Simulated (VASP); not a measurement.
A run of VASP 6.6.1 is set up as follows.

File POSCAR:

```
Os
1.0
    2.7461342300      0.0000000000      0.0000000000
   -1.3730671200      2.3782220100      0.0000000000
    0.0000000000      0.0000000000      4.3263142200
Os
2
Direct
    0.3333333300      0.6666666700      0.2500000000
    0.6666666700      0.3333333300      0.7500000000
```

INCAR.step1

```
  ALGO = Normal
  EDIFF = 1E-5
  ENCUT = 660
  GGA = PE
  GGA_COMPAT = F
  ISMEAR = 0
  LASPH = T
  LCHARG = F
  LREAL = F
  LWAVE = T
  NBANDS = 15
  NELM = 120
  PREC = Accurate
  SIGMA = 0.1
```

The input INCAR.step2:

```
  ALGO = Normal
  BPARAM = 11.95
  CPARAM = 0.0093
  EDIFF = 1E-6
  ENCUT = 660
  GGA_COMPAT = F
  ISIF = 2
  ISMEAR = 0
  ISTART = 1
  IVDW_NL = 2
  LASPH = T
  LCHARG = F
  LMIXTAU = T
  LREAL = F
  LUSE_VDW = T
  LWAVE = F
  METAGGA = R2SCAN
  NBANDS = 15
  NELM = 120
  PREC = Accurate
  SIGMA = 0.1
```

The input KPOINTS:

```
k-points
0
Gamma
  9 9 4
```

Potentials or basis: VASP PAW PBE potentials, release 64 (Os).

Command:

```sh
$ cat potpaw_PBE.64/Os/POTCAR > POTCAR
$ cp INCAR.step1 INCAR
$ mpirun -np 1 vasp_std > vasp.out
$ cp INCAR.step2 INCAR
$ mpirun -np 1 vasp_std > vasp.out
```

Problem. Estimate the pressure.

Solution. -4.0 GPa.

Problem. Predict the band gap on the k mesh.

Solution. Zero (bands 8 and 9 overlap by 3.92 eV).

Stress tensor (GPa, compression positive):
```
-4.34  0.00  0.00
 0.00 -4.34  0.00
 0.00  0.00 -3.45
```

Caveat: the k points lie up to 0.36 Å⁻¹ apart, too coarse for converged energies and pressures of a metal; the PAW data sets were made with another functional, which shifts forces and pressure a little; spin-orbit coupling is left out, which moves the levels of the heavy elements.

Cost: the VASP run behind this (2 atoms in its input) needed 3.2 min on one MPI rank of Intel Xeon 8481C. The host was shared, so the time is rough.
